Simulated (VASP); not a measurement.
# MgCd3: single point with LDA

The system is MgCd3.

```
Mg Cd
1.0
     3.13458    0.00000    0.00000
    -1.56729    2.71463    0.00000
     0.00000    0.00000   10.03841
Mg Cd
1 3
Direct
  0.00000 0.00000 0.50000
  0.00000 0.00000 0.00000
  0.66667 0.33333 0.74779
  0.66667 0.33333 0.25221
```

```yaml
Program: VASP 6.6.1
Task: single point
Functional: LDA
Potentials_or_basis: VASP PAW LDA potentials, release 64 (Mg, Cd)
Cutoff: 600 eV
k_mesh: 11 × 11 × 3
Occupations: gaussian, width 0.02 eV
Spin: no spin polarisation
Dipole_correction: no
Further_INCAR_settings: ALGO = Normal; EDIFF = 1e-06; NBANDS = 27
```

The pressure is -4.1 GPa, the largest force is 0.018 eV/Å and the band gap on the k mesh is zero (bands 19 and 20 overlap by 2.35 eV).

Forces in eV/Å, atoms in the order of the input:
```
Mg   0.000  0.000  0.000
Cd   0.000  0.000  0.000
Cd   0.000  0.000  0.018
Cd   0.000  0.000 -0.018
```

Levels at points of the mesh, in eV from the Fermi level:
| k point | band 17 | band 18 | band 19 | band 20 | band 21 | band 22 |
| --- | --- | --- | --- | --- | --- | --- |
| (0.00, 0.00, 0.00) | -7.06 | -6.47 | -2.15 | -1.07 | 5.88 | 6.81 |

It took 80 s on 1 thread of Intel(R) Xeon(R) Processor (Emerald Rapids) (shared host), peak memory 0.24 GiB.

Caveat: the cell stands under tension.
